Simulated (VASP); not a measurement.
A run of VASP 6.6.1:

File INCAR:

```
SYSTEM = HfN
ALGO = Normal
EDIFF = 1E-6
ENCUT = 600
GGA = PS
GGA_COMPAT = .FALSE.
ISIF = 2
ISMEAR = 0
LASPH = .TRUE.
LCHARG = .TRUE.
LELF = .TRUE.
LREAL = .FALSE.
LVHAR = .TRUE.
LWAVE = .FALSE.
NBANDS = 14
NELM = 120
PREC = Accurate
SIGMA = 0.15
```

KPOINTS

```
k-points
0
G
  18 18 18
  0 0 0
```

The input POSCAR:

```
HfN
1.0
    0.0000000000      2.1912300000      2.1912300000
    2.1912300000      0.0000000000      2.1912300000
    2.1912300000      2.1912300000      0.0000000000
Hf N
1 1
Direct
    0.0000000000      0.0000000000      0.0000000000
    0.5000000000      0.5000000000      0.5000000000
```

Potentials or basis: VASP PAW PBE potentials, release 64 (Hf_pv, N).

Command:

```console
$ cat potpaw_PBE.64/Hf_pv/POTCAR potpaw_PBE.64/N/POTCAR > POTCAR
$ mpirun -np 1 vasp_std > vasp.out
```

Hardware: 1 thread of Intel Xeon 8259CL (shared host).

Estimate the wall time of this run.

Run time: 62 s on 1 thread of Intel Xeon 8259CL (shared host), peak memory 0.22 GiB. Counts: scf iterations 12, k points 195.
